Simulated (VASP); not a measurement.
A run of VASP 6.6.1 is set up as follows.

File INCAR:

```
SYSTEM = Al7Tl
PREC = Accurate ; ENCUT = 500
EDIFF = 1E-6 ; ISMEAR = 0
SIGMA = 0.1 ; LREAL = .FALSE.
LASPH = .TRUE. ; NELM = 120
ALGO = Normal ; ISIF = 2
LWAVE = .FALSE. ; LCHARG = .FALSE.
GGA = PE ; NBANDS = 27
GGA_COMPAT = .FALSE.
```

The input KPOINTS:

```
regular mesh
0
G
  4 4 4
  0 0 0
```

File POSCAR:

```
Al7Tl
1.0
    0.0000000000      4.1860375210      4.1860375210
    4.1860375210      0.0000000000      4.1860375210
    4.1860375210      4.1860375210      0.0000000000
Al Tl
7 1
Direct
    0.5000000000      0.0000000000      0.0000000000
    0.0000000000      0.5000000000      0.5000000000
    0.0000000000      0.5000000000      0.0000000000
    0.5000000000      0.0000000000      0.5000000000
    0.0000000000      0.0000000000      0.5000000000
    0.5000000000      0.5000000000      0.0000000000
    0.5000000000      0.5000000000      0.5000000000
    0.0000000000      0.0000000000      0.0000000000
```

Potentials or basis: VASP PAW PBE potentials, release 64 (Al, Tl_d).

Command:

```sh
$ cat potpaw_PBE.64/Al/POTCAR potpaw_PBE.64/Tl_d/POTCAR > POTCAR
$ mpirun -np 1 vasp_std > vasp.out
```

What does it give for the pressure?

-0.2 GPa.

Predict the band gap on the k mesh.

zero (bands 17 and 18 overlap by 2.31 eV).

Caveat: spin-orbit coupling is left out, which moves the levels of the heavy elements.

Timing: the PBE single point behind this (8 atoms in its input) took 36 s on one MPI rank of Intel Xeon 8481C. The host was shared with other jobs, which can slow a run.
